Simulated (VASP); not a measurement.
Write the native input for VASP 6.6.1 that does the following.

* Task: single point
* Functional: LDA
* Potentials or basis: VASP PAW LDA potentials, release 64 (Al, H)
* Cutoff: 520 eV
* k mesh: 3 × 4 × 1
* Occupations: gaussian, width 0.15 eV
* Spin: no spin polarisation
* Dipole correction: no
* Further INCAR settings: LREAL = Auto; ALGO = Normal; EDIFF = 1e-07; NBANDS = 38

The structure of Al16H lies in POSCAR:

```
Al16H
1.0
    8.1000000000      0.0000000000      0.0000000000
    0.0000000000      5.7275650000      0.0000000000
    0.0000000000      0.0000000000     17.2956740000
Al H
16 1
Direct
    0.2500000000      0.2500000000      0.0578179000
    0.7500000000      0.2500000000      0.0578179000
    0.2500000000      0.7500000000      0.0578179000
    0.7500000000      0.7500000000      0.0578179000
    0.0000207870      0.0004156481      0.1254704445
    0.5000303396     -0.0003482801      0.1280001689
    0.0000153077      0.5001343735      0.1274406466
    0.5000366900      0.4998066215      0.1290050081
    0.2495216157      0.2500427377      0.2159571374
    0.7505977070      0.2500526564      0.2160100941
    0.2490775703      0.7493062849      0.2159974802
    0.7510446128      0.7492975572      0.2160520078
    0.0000910395     -0.0002354983      0.2833108023
    0.5000183938     -0.0003517505      0.2860600629
    0.0001314080      0.4977421120      0.2893251102
    0.5000110918      0.4997984090      0.2881261540
    0.0010561734      0.5046835721      0.3819207947
```

The input as run:

INCAR

```
SYSTEM = Al16H
PREC     = Accurate       ! precision mode
ENCUT    = 520            ! plane-wave cutoff, eV
EDIFF    = 1E-7           ! SCF threshold, eV
ISMEAR   = 0              ! smearing method
SIGMA    = 0.15           ! smearing width, eV
LREAL    = Auto         
LASPH    = .True.         ! aspherical terms in the spheres
NELM     = 60             ! most SCF steps
ALGO     = Normal         ! electronic algorithm
ISIF     = 2              ! what is computed and relaxed
LWAVE    = .False.        ! write WAVECAR
LCHARG   = .False.        ! write CHGCAR
NBANDS   = 38             ! bands
```

KPOINTS

```
regular mesh
0
Gamma
  3 4 1
  0 0 0
```

Potentials or basis: VASP PAW LDA potentials, release 64 (Al, H).

Run with:

```sh
$ cat potpaw_LDA.64/Al/POTCAR potpaw_LDA.64/H/POTCAR > POTCAR
$ mpirun -np 1 vasp_std > vasp.out
```

It gave:

- Largest force: 0.172 eV/Å

Wall time 7 min on 1 thread of Intel(R) Xeon(R) Platinum 8488C (Sapphire Rapids), on a shared host, peak memory 0.63 GiB.
